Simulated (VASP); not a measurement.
Crystal: K3Pd.

```
CELL_PARAMETERS angstrom
-2.62675 2.62675 5.86755
2.62675 -2.62675 5.86755
2.62675 2.62675 -5.86755
ATOMIC_POSITIONS crystal
K 0.50000 0.50000 0.00000
K 0.25000 0.75000 0.50000
K 0.75000 0.25000 0.50000
Pd 0.00000 0.00000 0.00000
```

```yaml
Program: VASP 6.6.1
Task: relaxation of cell and atoms
Functional: PBE
Potentials_or_basis: VASP PAW PBE potentials, release 64 (K_sv, Pd)
Cutoff: 600 eV
k_mesh: 12 × 12 × 12
Occupations: gaussian, width 0.1 eV
Spin: no spin polarisation
```

At the start: pressure -0.1 GPa; volume 40.48 Å³/atom.

Question: Where does the relaxation end?

Answer: Over 12 steps the energy falls by 33.9 meV/atom and the volume is 38.81 Å³/atom (-4.1 %); space group I4/mmm (No. 139, to 0.1 Å) before and after.

The path:
| step | energy change (eV) | largest force (eV/Å) | pressure (GPa) | volume (Å³) |
| --- | --- | --- | --- | --- |
| 1 | 0.0000 | 0.0000 | -0.14 | 161.94 |
| 2 | -0.0215 | 0.0000 | -0.13 | 161.07 |
| 3 | -0.0723 | 0.0000 | -0.06 | 158.24 |
| 4 | -0.1190 | 0.0000 | 0.27 | 151.43 |
| 5 | -0.1205 | 0.0000 | 0.40 | 149.47 |
| 6 | -0.1301 | 0.0000 | 0.00 | 155.28 |
| 7 | -0.1303 | 0.0000 | -0.05 | 156.07 |
| 8 | -0.1303 | 0.0000 | -0.04 | 156.20 |
| 9 | -0.1303 | 0.0000 | -0.06 | 156.47 |
| 10 | -0.1311 | 0.0000 | -0.06 | 156.38 |
| 11 | -0.1332 | 0.0000 | -0.05 | 156.08 |
| 12 | -0.1356 | 0.0000 | 0.00 | 155.23 |

Final structure:
```yaml
crystal:
  lattice:
    - [-2.92073, 2.92073, 4.54917]
    - [2.92073, -2.92073, 4.54917]
    - [2.92073, 2.92073, -4.54917]
  atoms:
    - { symbol: K, position: [0.50000, 0.50000, 0.00000] }
    - { symbol: K, position: [0.25000, 0.75000, 0.50000] }
    - { symbol: K, position: [0.75000, 0.25000, 0.50000] }
    - { symbol: Pd, position: [0.00000, 0.00000, 0.00000] }
```

Run time: the PBE cell relaxation behind this (4 atoms in its input) took 67 min on 2 MPI ranks of AMD EPYC 9R45 (Zen 5). The command was `mpirun -np 2 vasp_std > vasp.out`. The host was shared with other jobs, which can slow a run.
